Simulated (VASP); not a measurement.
Runs of VASP 6.6.1 on PbSe. The structure is that of space group Fm-3m (No. 225), or close to it. The cells are those of the table. 

```csv
cell,gap on the mesh (eV),pressure (GPa)
"a = 4.539 Å, angles 60.0°, 2 atoms",(a),-3.6
"a = 4.261 Å, angles 60.0°, 2 atoms",0.12,5.4
"a = 4.440 Å, angles 60.0°, 2 atoms",0.52,(b)
"a = 4.483 Å, angles 60.0°, 2 atoms",0.59,-2.4
```

Alike in all rows: task single point; level PBE; potentials or basis VASP PAW PBE potentials, release 64 (Pb_d, Se); no spin polarisation; k mesh 10 × 10 × 10; cutoff (eV) 500; smearing gaussian 0.01 eV.

Q: Fill in the values left out.

A: (a) 0.67; (b) -1.3.

Caveats: spin-orbit coupling is left out, which moves the levels of the heavy elements; the cell stands under tension (at least some runs); the cell stands under pressure (at least some runs).

A k mesh can miss the band edges, and the runs leave out spin-orbit coupling on Pb, Se.

Timing: 4 timed runs behind this (PBE single point; inputs of 2 atoms) needed 22 to 43 s of wall time each, on one MPI rank of Intel Xeon (Emerald Rapids) or Intel Xeon 8481C. Launch command: `mpirun -np 1 vasp_std > vasp.out`. The hosts were shared with other jobs, which can slow a run.
